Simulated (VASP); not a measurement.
# Na (Im-3m) in VASP: further runs, part 2 of 3

VASP 6.6.1. Earlier steps stand in the parts before.

### 4 Single point, PBEsol+D3(BJ)

Input file INCAR:

```
SYSTEM = Na
PREC = Accurate
ENCUT = 500
EDIFF = 1E-6
ISMEAR = 0
SIGMA = 0.1
LREAL = .FALSE.
LASPH = .TRUE.
NELM = 120
ALGO = Normal
ISIF = 2
LWAVE = .FALSE.
LCHARG = .FALSE.
GGA = PS
IVDW = 12
NBANDS = 10
GGA_COMPAT = .FALSE.
```

Input file KPOINTS:

```
Automatic mesh
0
G
  22 22 22
  0 0 0
```

Input file POSCAR:

```
Na
1.0
   -1.3419719143      1.3419719143      1.3419719143
    1.3419719143     -1.3419719143      1.3419719143
    1.3419719143      1.3419719143     -1.3419719143
Na
1
Direct
    0.0000000000      0.0000000000      0.0000000000
```

Potentials or basis: VASP PAW PBE potentials, release 64 (Na_pv).

Command:

```bash
cat potpaw_PBE.64/Na_pv/POTCAR > POTCAR
mpirun -np 1 vasp_std > vasp.out
```

OUTCAR:

```text
SYSTEM = Na
   PREC = Accurate
   ENCUT = 500
   EDIFF = 1E-6
   ISMEAR = 0
   LREAL = .FALSE.
   LASPH = .TRUE.
   NELM = 120
   ISIF = 2
   GGA = PS
   IVDW = 12
 IVDW          = 12

 ion  position               nearest neighbor table
   1  0.000  0.000  0.000-

  LATTYP: Found a body centered cubic cell.
 ALAT       =     2.6839438286

  Lattice vectors:

 A1 = (  -1.3419719143,   1.3419719143,   1.3419719143)
 A2 = (   1.3419719143,  -1.3419719143,   1.3419719143)
 A3 = (   1.3419719143,   1.3419719143,  -1.3419719143)

Analysis of symmetry for initial positions (statically):
=====================================================================
 Subroutine PRICEL returns:
 Original cell was already a primitive cell.

 Routine SETGRP: Setting up the symmetry group for a
 body centered cubic supercell.

 Subroutine GETGRP returns: Found 48 space group operations
 (whereof 48 operations were pure point group operations)
 out of a pool of 48 trial point group operations.

The static configuration has the point symmetry O_h .

Analysis of symmetry for dynamics (positions and initial velocities):
=====================================================================
 Subroutine PRICEL returns:
 Original cell was already a primitive cell.

 Routine SETGRP: Setting up the symmetry group for a
 body centered cubic supercell.

 Subroutine GETGRP returns: Found 48 space group operations
 (whereof 48 operations were pure point group operations)
 out of a pool of 48 trial point group operations.

The dynamic configuration has the point symmetry O_h .

 Subroutine INISYM returns: Found 48 space group operations
 (whereof 48 operations are pure point group operations),
 and found     1 'primitive' translations

----------------------------------------------------------------------------------------

                                     Primitive cell

  volume of cell :       9.6670

  direct lattice vectors                    reciprocal lattice vectors
    -1.341971914  1.341971914  1.341971914     0.000000000  0.372586039  0.372586039
     1.341971914 -1.341971914  1.341971914     0.372586039  0.000000000  0.372586039
     1.341971914  1.341971914 -1.341971914     0.372586039  0.372586039  0.000000000

  length of vectors
     2.324363538  2.324363538  2.324363538     0.526916230  0.526916230  0.526916230

  position of ions in fractional coordinates (direct lattice)
     0.000000000  0.000000000  0.000000000

  ion indices of the primitive-cell ions
   primitive index   ion index
                 1           1

----------------------------------------------------------------------------------------

 KPOINTS: Automatic mesh

Automatic generation of k-mesh.
 Grid dimensions read from file:
 generate k-points for:   22   22   22

 Generating k-lattice:

  Cartesian coordinates                     Fractional coordinates (reciprocal lattice)
     0.000000000  0.016935729  0.016935729     0.045454545  0.000000000  0.000000000
     0.016935729  0.000000000  0.016935729     0.000000000  0.045454545  0.000000000
     0.016935729  0.016935729  0.000000000     0.000000000  0.000000000  0.045454545

  Length of vectors
     0.023950738  0.023950738  0.023950738

  Shift w.r.t. Gamma in fractional coordinates (k-lattice)
     0.000000000  0.000000000  0.000000000

 Subroutine IBZKPT returns following result:
 ===========================================

 Found    328 irreducible k-points:

 Following reciprocal coordinates:
            Coordinates               Weight
  0.000000  0.000000  0.000000      1.000000
  0.045455  0.000000  0.000000     12.000000
  0.090909  0.000000  0.000000     12.000000
  0.136364  0.000000  0.000000     12.000000
  0.181818  0.000000  0.000000     12.000000
  0.227273  0.000000  0.000000     12.000000
[... 16 lines left out ...]
  0.090909  0.090909  0.000000     24.000000
  0.136364  0.090909  0.000000     48.000000
 [... further k-points ...]
   k-points           NKPTS =    328   k-points in BZ     NKDIM =    328   number of bands    NBANDS=     10
   number of dos      NEDOS =    301   number of ions     NIONS =      1
   total plane-waves  NPLWV =   5832
   dimension x,y,z NGX =    18 NGY =   18 NGZ =   18
   dimension x,y,z NGXF=    36 NGYF=   36 NGZF=   36
   ions per type =               1
   NGX,Y,Z   is equivalent  to a cutoff of  12.87, 12.87, 12.87 a.u.
   NGXF,Y,Z  is equivalent  to a cutoff of  25.75, 25.75, 25.75 a.u.
 SYSTEM =  Na
   PREC   = accura    normal or accurate (medium, high low for compatibility)
   ISTART =      0    job   : 0-new  1-cont  2-samecut
   ICHARG =      2    charge: 1-file 2-atom 10-const
   ISPIN  =      1    spin polarized calculation?
   LNONCOLLINEAR =      F non collinear calculations
   LSORBIT =      F    spin-orbit coupling
   LASPH  =      T    aspherical Exc in radial PAW
   ENCUT  =  500.0 eV  36.75 Ry    6.06 a.u.   4.24  4.24  4.24*2*pi/ulx,y,z
   NELM   =    120;   NELMIN=  2; NELMDL= -5     # of ELM steps
   EDIFF  = 0.1E-05   stopping-criterion for ELM
   LREAL  =      F    real-space projection
   EDIFFG = 0.1E-04   stopping-criterion for IOM
   NSW    =      0    number of steps for IOM
   IBRION =     -1    ionic relax: 0-MD 1-quasi-New 2-CG
   NFREE  =      0    steps in history (QN), initial steepest desc. (CG)
   ISIF   =      2    stress and relaxation
   ISYM   =      2    0-nonsym 1-usesym 2-fastsym
   POTIM  = 0.5000    time-step for ionic-motion
   TEBEG  =    0.0;   TEEND  =   0.0 temperature during run
   PSTRESS=    0.0 pullay stress
   NELECT =       7.0000    total number of electrons
   NUPDOWN=      -1.0000    fix difference up-down
   EMIN   =  10.00;   EMAX   =-10.00  energy-range for DOS
   EFERMI =   0.00;   METHOD = LEGACY
   ISMEAR =     0;   SIGMA  =   0.10  broadening in eV -4-tet -1-fermi 0-gaus
   EFERMI_NEDOS =   21; number of points for ismear=-14 and -15
   IALGO  =     38    algorithm
   IMIX   =      4    mixing-type and parameters
     AMIX     =   0.40;   BMIX     =  1.00
     AMIX_MAG =   1.60;   BMIX_MAG =  1.00
  volume/ion in A,a.u.               =       9.67        65.24
  Fermi-wavevector in a.u.,A,eV,Ry     =   1.470091  2.778068 29.404452  2.161166
  Thomas-Fermi vector in A             =   2.585389
   LORBIT       =      0    0 simple, 1 ext, 2 COOP (PROOUT), +10 PAW based schemes
   GGA     = PS    functional components
   LHFCALC =     F    Hartree Fock is set to
   AEXX    =    0.0000 exact exchange contribution
   IVDW    =    12    specifies the selected vdW correction
   LEPSILON=     F    determine dielectric tensor
   LRPA    =     F    only Hartree local field effects (RPA)
 non-spin polarized calculation
 Gauss-broadening in eV      SIGMA  =   0.10
  energy-cutoff  :      500.00
  volume of cell :        9.67
 maximum number of plane-waves:       253
 NGX is ok and might be reduce to    18

 number of electron       6.9999997 magnetization

 Free energy of the ion-electron system (eV)
  ---------------------------------------------------
  ext. energy  EPLUGINS =         0.00000000
  ---------------------------------------------------
  free energy    TOTEN  =         2.16580650 eV

  energy without entropy =        2.16690850  energy(sigma->0) =        2.16635750

 E-fermi :   9.3964     XC(G=0): -11.5677

 val. band max:        9.3510666120   @ k =  -0.3636   0.4091   0.1818
 cond. band min:       9.4317713726   @ k =  -0.4091   0.4545   0.0455
 fundamental gap:      0.0807047606
 Fermi energy:         9.3964126039

 k-point     1 :       0.0000    0.0000    0.0000
  band No.  band energies     occupation
      1     -17.0633      2.00000
      2     -17.0633      2.00000
      3     -17.0633      2.00000
      4       1.8117      2.00000
      5      31.9129      0.00000
      6      31.9129      0.00000
      7      31.9129      0.00000
      8      34.4997      0.00000
      9      34.4997      0.00000
     10      36.0755      0.00000
[... 287 lines left out ...]
 k-point    24 :       0.1364    0.0909    0.0000
  band No.  band energies     occupation
      1     -17.7090      2.00000
      2     -17.1970      2.00000
      3     -17.1110      2.00000
      4       3.6974      2.00000
      5      23.6390      0.00000
      6      25.7556      0.00000
      7      31.7688      0.00000
      8      32.2601      0.00000
      9      34.9910      0.00000
     10      40.2891      0.00000

 [... further k-points ...]

------------------------ aborting loop because EDIFF is reached ----------------------------------------

 Edisp (eV)   -0.61091

 E8    (eV) :    -0.4339

  FORCE on cell =-STRESS in cart. coord.  units (eV):
  Direction    XX          YY          ZZ          XY          YZ          ZX
  --------------------------------------------------------------------------------------
  -------------------------------------------------------------------------------------
  Total       7.29623     7.29623     7.29623    -0.00000    -0.00000     0.00000
  in kB    1209.25710  1209.25710  1209.25710    -0.00000    -0.00000     0.00000
  external pressure =     1209.26 kB  Pullay stress =        0.00 kB

 VOLUME and BASIS-vectors are now :
 -----------------------------------------------------------------------------
  energy-cutoff  :      500.00
  volume of cell :        9.67
      direct lattice vectors                 reciprocal lattice vectors
    -1.341971914  1.341971914  1.341971914     0.000000000  0.372586039  0.372586039
     1.341971914 -1.341971914  1.341971914     0.372586039  0.000000000  0.372586039
     1.341971914  1.341971914 -1.341971914     0.372586039  0.372586039  0.000000000

 POSITION                                       TOTAL-FORCE (eV/Angst)
 -----------------------------------------------------------------------------------
      0.00000      0.00000      0.00000        -0.000000      0.000000     -0.000000
 -----------------------------------------------------------------------------------
    total drift:                                0.000000      0.000000      0.000000

  FREE ENERGIE OF THE ION-ELECTRON SYSTEM (eV)
  ---------------------------------------------------
  free  energy   TOTEN  =         1.5548916796 eV

  energy  without entropy=        1.5559936719  energy(sigma->0) =        1.55544268
```

stdout:

```text
POSCAR found type information on POSCAR Na
 POSCAR found :  1 types and       1 ions
 scaLAPACK will be used
 -----------------------------------------------------------------------------
|                                                                             |
|                                                                             |
|     You enforced a specific xc type in the INCAR file but a different       |
|     I HOPE YOU KNOW WHAT YOU ARE DOING!                                     |
|                                                                             |
 -----------------------------------------------------------------------------

 LDA part: xc-table for (Slater+PW92), standard interpolation
 POSCAR, INCAR and KPOINTS ok, starting setup
 FFT: planning ... GRIDC
 FFT: planning ... GRID_SOFT
 FFT: planning ... GRID
 WAVECAR not read
 entering main loop
```

Wall time 14 s (1 thread of Intel Xeon (Emerald Rapids), shared host); peak memory 0.14 GiB.

What came out:

```
Free energy                : 1.5549 eV
Pressure                   : 120.9 GPa
Band gap on the k mesh     : zero (an odd number of electrons rules out a gap without spin polarisation)
Dispersion energy per atom : -0.611 eV
```

Caveat: the cell stands under pressure; the PAW data sets were made with another functional, which shifts forces and pressure a little.

(Continued in part 3 of 3.)

The gap in the log of VASP goes by the Fermi energy; the results here count the filled bands.